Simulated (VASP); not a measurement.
# YbH3 (Fm-3m) in VASP: single point with PBE

Aim: the single point of YbH3 with PBE.

All numbers are computed with VASP 6.6.1; they aren't measurements. Logs are shortened: lines on timing, memory, paths and dates and some standing lists are left out, and cuts for length are marked.

## Step 1: The cell of the first run

The structure is cubic, space group Fm-3m (No. 225). The conventional cell has a = 5.083 Å, b = 5.083 Å, c = 5.083 Å, α = 90.00°, β = 90.00°, γ = 90.00°. Within 2.9 Å of Yb (site symmetry m-3m) lie 14 H at 2.20 to 2.54 Å. Within 2.9 Å of H (site symmetry m-3m) lie 8 H at 2.20 Å and 6 Yb at 2.54 Å. Within 2.9 Å of H (site symmetry -43m) lie 4 Yb at 2.20 Å and 10 H at 2.20 to 2.54 Å.

## Step 2: Single point, PBE, non-collinear spin, zero start, spin-orbit coupling

Contents of INCAR:

```
PREC = Accurate ; ENCUT = 520
EDIFF = 1E-6 ; ISMEAR = 0
SIGMA = 0.05 ; LREAL = False
LASPH = True ; NELM = 150
ALGO = Normal ; ISIF = 2
LWAVE = False ; LCHARG = False
MAGMOM = 0 0 0 0 0 0 0 0 0 0 0 0 ; LORBIT = 11
LSORBIT = True ; GGA_COMPAT = False
LORBMOM = True ; LMAXMIX = 6
GGA = PE ; NBANDS = 41
```

Contents of KPOINTS:

```
Automatic mesh
0
Gamma
  10 10 10
```

Contents of POSCAR:

```
YbH3
1.0
    0.0000000000      2.5413019424      2.5413019424
    2.5413019424      0.0000000000      2.5413019424
    2.5413019424      2.5413019424      0.0000000000
Yb H
1 3
Direct
    0.0000000000      0.0000000000      0.0000000000
    0.5000000000      0.5000000000      0.5000000000
    0.2500000000      0.2500000000      0.2500000000
    0.7500000000      0.7500000000      0.7500000000
```

Potentials or basis: VASP PAW PBE potentials, release 64 (Yb, H).

Launch:

```bash
> cat potpaw_PBE.64/Yb/POTCAR potpaw_PBE.64/H/POTCAR > POTCAR
> mpirun -np 1 vasp_ncl > vasp.out
```

OUTCAR:

```text
PREC = Accurate
   ENCUT = 520
   EDIFF = 1E-6
   ISMEAR = 0
   LREAL = False
   LASPH = True
   NELM = 150
   ISIF = 2
   LORBIT = 11
   LSORBIT = True
   GGA = PE

 ion  position               nearest neighbor table
   1  0.000  0.000  0.000-   4 2.20   4 2.20   4 2.20   3 2.20   4 2.20   3 2.20   3 2.20   3 2.20

   2  0.500  0.500  0.500-
   3  0.250  0.250  0.250-   1 2.20   1 2.20   1 2.20   1 2.20
   4  0.750  0.750  0.750-   1 2.20   1 2.20   1 2.20   1 2.20

  LATTYP: Found a face centered cubic cell.
 ALAT       =     5.0826038848

  Lattice vectors:

 A1 = (   0.0000000000,   2.5413019424,   2.5413019424)
 A2 = (   2.5413019424,   0.0000000000,   2.5413019424)
 A3 = (   2.5413019424,   2.5413019424,   0.0000000000)

Analysis of symmetry for initial positions (statically):
=====================================================================
 Subroutine PRICEL returns:
 Original cell was already a primitive cell.

 Routine SETGRP: Setting up the symmetry group for a
 face centered cubic supercell.

 Subroutine GETGRP returns: Found 48 space group operations
 (whereof 48 operations were pure point group operations)
 out of a pool of 48 trial point group operations.

The static configuration has the point symmetry O_h .

Analysis of symmetry for dynamics (positions and initial velocities):
=====================================================================
 Subroutine PRICEL returns:
 Original cell was already a primitive cell.

 Routine SETGRP: Setting up the symmetry group for a
 face centered cubic supercell.

 Subroutine GETGRP returns: Found 48 space group operations
 (whereof 48 operations were pure point group operations)
 out of a pool of 48 trial point group operations.

The dynamic configuration has the point symmetry O_h .

Analysis of structural, dynamic, and magnetic symmetry:
=====================================================================
 Subroutine PRICEL returns:
 Original cell was already a primitive cell.

 Routine SETGRP: Setting up the symmetry group for a
 face centered cubic supercell.

 Subroutine GETGRP returns: Found 48 space group operations
 (whereof 48 operations were pure point group operations)
 out of a pool of 48 trial point group operations.

The overall configuration has the point symmetry O_h .

 Subroutine INISYM returns: Found 48 space group operations
 (whereof 48 operations are pure point group operations),
 and found     1 'primitive' translations

----------------------------------------------------------------------------------------

                                     Primitive cell

  volume of cell :      32.8246

  direct lattice vectors                    reciprocal lattice vectors
     0.000000000  2.541301942  2.541301942    -0.196749545  0.196749545  0.196749545
     2.541301942  0.000000000  2.541301942     0.196749545 -0.196749545  0.196749545
     2.541301942  2.541301942  0.000000000     0.196749545  0.196749545 -0.196749545

  length of vectors
     3.593943673  3.593943673  3.593943673     0.340780208  0.340780208  0.340780208

  position of ions in fractional coordinates (direct lattice)
     0.000000000  0.000000000  0.000000000
     0.500000000  0.500000000  0.500000000
     0.250000000  0.250000000  0.250000000
     0.750000000  0.750000000  0.750000000

  ion indices of the primitive-cell ions
   primitive index   ion index
                 1           1
                 2           2
                 3           3
                 4           4

----------------------------------------------------------------------------------------

 KPOINTS: Automatic mesh

Automatic generation of k-mesh.
 Grid dimensions read from file:
 generate k-points for:   10   10   10

 Generating k-lattice:

  Cartesian coordinates                     Fractional coordinates (reciprocal lattice)
    -0.019674954  0.019674954  0.019674954     0.100000000  0.000000000  0.000000000
     0.019674954 -0.019674954  0.019674954     0.000000000  0.100000000  0.000000000
     0.019674954  0.019674954 -0.019674954     0.000000000  0.000000000  0.100000000

  Length of vectors
     0.034078021  0.034078021  0.034078021

  Shift w.r.t. Gamma in fractional coordinates (k-lattice)
     0.000000000  0.000000000  0.000000000

 Subroutine IBZKPT returns following result:
 ===========================================
[... 68 lines left out ...]
     AMIX_MAG =   1.60;   BMIX_MAG =  1.00
  volume/ion in A,a.u.               =       8.21        55.38
  Fermi-wavevector in a.u.,A,eV,Ry     =   1.533898  2.898647 32.012374  2.352843
  Thomas-Fermi vector in A             =   2.640901
   LORBIT       =     11    0 simple, 1 ext, 2 COOP (PROOUT), +10 PAW based schemes
   GGA     = PE    functional components
   LHFCALC =     F    Hartree Fock is set to
   AEXX    =    0.0000 exact exchange contribution
   IVDW    =     0    specifies the selected vdW correction
   LEPSILON=     F    determine dielectric tensor
   LRPA    =     F    only Hartree local field effects (RPA)
 Gauss-broadening in eV      SIGMA  =   0.05
  energy-cutoff  :      520.00
  volume of cell :       32.82
 maximum number of plane-waves:      1806
   NGX = 13   NGY = 13   NGZ = 13

 number of electron      26.9999986 magnetization       0.0000000     -0.0000000      0.0000000

 number of electron      26.9999988 magnetization       0.0000000      0.0000000      0.0000000

 number of electron      26.9999987 magnetization      -0.0000000     -0.0000000     -0.0000000

 number of electron      26.9999987 magnetization      -0.0000000      0.0000000     -0.0000000

 Free energy of the ion-electron system (eV)
  ---------------------------------------------------
  ext. energy  EPLUGINS =         0.00000000
  ---------------------------------------------------
  free energy    TOTEN  =       -16.27383097 eV

  energy without entropy =      -16.26973434  energy(sigma->0) =      -16.27178265

 E-fermi :   1.9034     XC(G=0): -11.2526

 val. band max:        1.8852491656   @ k =   0.4000   0.3000   0.1000
 cond. band min:       1.9223035687   @ k =   0.3000   0.3000   0.0000
 fundamental gap:      0.0370544031
 Fermi energy:         1.9034239923

 k-point     1 :       0.0000    0.0000    0.0000
  band No.  band energies     occupation
      1     -49.4592      1.00000
      2     -49.4592      1.00000
      3     -25.4209      1.00000
      4     -25.4209      1.00000
      5     -19.5978      1.00000
      6     -19.5978      1.00000
[... 997 lines left out ...]
     38      10.9989      0.00000
     39      12.3701      0.00000

 [... further k-points ...]

 [bands above 39 left out]

------------------------ aborting loop because EDIFF is reached ----------------------------------------

  FORCE on cell =-STRESS in cart. coord.  units (eV):
  Direction    XX          YY          ZZ          XY          YZ          ZX
  --------------------------------------------------------------------------------------
  -------------------------------------------------------------------------------------
  Total       -0.1768974     -0.1768974     -0.1768974      0.0000000      0.0000000     -0.0000000
  in kB       -8.6344196     -8.6344196     -8.6344196      0.0000000      0.0000000     -0.0000000
  external PRESSURE =      -8.6344196 kB  Pullay stress =       0.0000000 kB

 VOLUME and BASIS-vectors are now :
 -----------------------------------------------------------------------------
  energy-cutoff  :      520.00
  volume of cell :       32.82
      direct lattice vectors                 reciprocal lattice vectors
     0.000000000  2.541301942  2.541301942    -0.196749545  0.196749545  0.196749545
     2.541301942  0.000000000  2.541301942     0.196749545 -0.196749545  0.196749545
     2.541301942  2.541301942  0.000000000     0.196749545  0.196749545 -0.196749545

 POSITION                                       TOTAL-FORCE (eV/Angst)
 -----------------------------------------------------------------------------------
      0.00000      0.00000      0.00000        -0.000000      0.000000     -0.000000
      2.54130      2.54130      2.54130        -0.000000      0.000000     -0.000000
      1.27065      1.27065      1.27065         0.000000      0.000000      0.000000
      3.81195      3.81195      3.81195        -0.000000     -0.000000      0.000000
 -----------------------------------------------------------------------------------
    total drift:                               -0.000000     -0.000000      0.000000

  FREE ENERGIE OF THE ION-ELECTRON SYSTEM (eV)
  ---------------------------------------------------
  free  energy   TOTEN  =       -16.2738309690 eV

  energy  without entropy=      -16.2697343396  energy(sigma->0) =      -16.27178265

 orbital moment (x)

 # of ion     p       d       f       tot
 ------------------------------------------------
  1         0.000   0.000   0.000   0.000
  2        -0.000   0.000   0.000  -0.000
  3         0.000   0.000   0.000   0.000
  4         0.000   0.000   0.000   0.000
 ------------------------------------------------
            0.000   0.000   0.000   0.000

 orbital moment (y)

 # of ion     p       d       f       tot
 ------------------------------------------------
  1         0.000   0.000  -0.000  -0.000
  2        -0.000   0.000   0.000  -0.000
  3         0.000   0.000   0.000   0.000
  4         0.000   0.000   0.000   0.000
 ------------------------------------------------
            0.000   0.000  -0.000  -0.000

 orbital moment (z)

 # of ion     p       d       f       tot
 ------------------------------------------------
  1         0.000   0.000   0.000   0.000
  2         0.000   0.000   0.000   0.000
  3         0.000   0.000   0.000   0.000
  4         0.000   0.000   0.000   0.000
 ------------------------------------------------
            0.000   0.000   0.000   0.000

 Spin-Orbit-Coupling matrix elements

 Ion:    1  E_soc:     -1.8870569
 l=   1
     0.0000000    -0.2504840    -0.2504840
    -0.2504840     0.0000000    -0.2504840
    -0.2504840    -0.2504840     0.0000000
 l=   2
     0.0000000    -0.0004871     0.0000000    -0.0004871    -0.0014278
    -0.0004871     0.0000000    -0.0010709    -0.0004871    -0.0003570
     0.0000000    -0.0010709     0.0000000    -0.0010709     0.0000000
    -0.0004871    -0.0004871    -0.0010709     0.0000000    -0.0003570
    -0.0014278    -0.0003570     0.0000000    -0.0003570     0.0000000
 l=   3
     0.0000000    -0.0072804     0.0000000     0.0000000     0.0000000    -0.0064672    -0.0403765
    -0.0072804     0.0000000    -0.0121340     0.0000000    -0.0121340    -0.0194145    -0.0072804
     0.0000000    -0.0121340     0.0000000    -0.0296433    -0.0023196    -0.0065856     0.0000000
     0.0000000     0.0000000    -0.0296433     0.0000000    -0.0296433     0.0000000     0.0000000
[... 49 lines left out ...]
 l=   2
     0.0000000     0.0000000     0.0000000     0.0000000     0.0000000
     0.0000000     0.0000000     0.0000000     0.0000000     0.0000000
     0.0000000     0.0000000     0.0000000     0.0000000     0.0000000
     0.0000000     0.0000000     0.0000000     0.0000000     0.0000000
     0.0000000     0.0000000     0.0000000     0.0000000     0.0000000
 l=   3
     0.0000000     0.0000000     0.0000000     0.0000000     0.0000000     0.0000000     0.0000000
     0.0000000     0.0000000     0.0000000     0.0000000     0.0000000     0.0000000     0.0000000
     0.0000000     0.0000000     0.0000000     0.0000000     0.0000000     0.0000000     0.0000000
     0.0000000     0.0000000     0.0000000     0.0000000     0.0000000     0.0000000     0.0000000
     0.0000000     0.0000000     0.0000000     0.0000000     0.0000000     0.0000000     0.0000000
     0.0000000     0.0000000     0.0000000     0.0000000     0.0000000     0.0000000     0.0000000
     0.0000000     0.0000000     0.0000000     0.0000000     0.0000000     0.0000000     0.0000000

 total charge

# of ion       s       p       d       f       tot
--------------------------------------------------
    1        2.118   6.205   0.542  13.378  22.243
    2        0.467   0.007   0.000   0.000   0.474
    3        0.557   0.007   0.000   0.000   0.564
    4        0.557   0.007   0.000   0.000   0.564
--------------------------------------------------
tot          3.699   6.226   0.542  13.378  23.844

 magnetization (x)

# of ion       s       p       d       f       tot
--------------------------------------------------
    1        0.000  -0.000   0.000   0.000  -0.000
    2       -0.000   0.000   0.000   0.000  -0.000
    3       -0.000   0.000   0.000   0.000  -0.000
    4        0.000  -0.000   0.000   0.000   0.000
--------------------------------------------------
tot          0.000  -0.000   0.000   0.000   0.000

 magnetization (y)

# of ion       s       p       d       f       tot
--------------------------------------------------
    1        0.000   0.000   0.000  -0.000  -0.000
    2        0.000  -0.000   0.000   0.000   0.000
    3       -0.000   0.000   0.000   0.000  -0.000
    4        0.000  -0.000   0.000   0.000  -0.000
--------------------------------------------------
tot         -0.000  -0.000   0.000  -0.000  -0.000

 magnetization (z)

# of ion       s       p       d       f       tot
--------------------------------------------------
    1       -0.000   0.000  -0.000   0.000  -0.000
    2        0.000  -0.000   0.000   0.000   0.000
    3       -0.000   0.000   0.000   0.000  -0.000
    4        0.000   0.000   0.000   0.000   0.000
--------------------------------------------------
tot         -0.000  -0.000  -0.000   0.000  -0.000
```

Run time: 3.7 min. Hardware: 1 thread of Intel Xeon 6975P-C (Granite Rapids), shared host; peak memory 0.32 GiB.

Results:

```yaml
Free_energy: -16.2738 eV
Pressure: -0.9 GPa
Net_moment: 0.00 μB per cell
Valence_electrons_inside_the_program's_atomic_spheres: Yb 22.24; H 0.47, 0.56 (each value once)
```

Moments on the atoms (μB; x, y, z):
```
Yb  0.00 0.00 0.00
H   0.00 0.00 0.00
H   0.00 0.00 0.00
H   0.00 0.00 0.00
```

The state reached can hang on the start; a lower one may exist.
